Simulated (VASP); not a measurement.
Runs of VASP 6.6.1 on CdS. It takes space group F-43m (No. 216, cubic). Conventional cell: a = 5.886 Å, b = 5.886 Å, c = 5.886 Å, α = 90.00°, β = 90.00°, γ = 90.00°. Within 3.4 Å of Cd (site symmetry -43m) lie 4 S at 2.55 Å. S (site symmetry -43m) has 4 Cd at 2.55 Å within 3.4 Å. 

```tsv
level	spin	U	smearing	LDAUTYPE	hund's J	gap on the mesh (eV)	pressure (GPa)
PBE	collinear, zero start	-	gaussian 0.1 eV	-	-	1.08	1.6
PBE	off	-	methfessel-paxton 0.148 eV	-	-	1.08	1.6
PBE+U	off	Cd d U = 5.2 eV, J = 0.34 eV	fermi-dirac 0.0861733 eV	1	0.34	1.36	(a)
PBE	off	-	tetrahedron	-	-	1.08	1.6
PBE	off	-	gaussian 0.1 eV	-	-	1.08	1.6
```

Alike in all rows: task single point; potentials or basis VASP PAW PBE potentials, release 64 (Cd, S); cell as given; k mesh 4 × 4 × 4; cutoff (eV) 500.

**Question.** Fill in the values left out.

**Answer.** (a) 1.0.

Caveats: all runs use coarse meshes.

A k mesh can miss the band edges, and the runs leave out spin-orbit coupling on Cd.

Time and hardware: 5 timed runs behind this (inputs of 2 atoms) needed 9 to 19 s of wall time each (median 9.1 s), on one MPI rank of Intel Xeon Platinum 8259CL (Skylake/Cascade Lake). The hosts were shared with other jobs, which can slow a run.
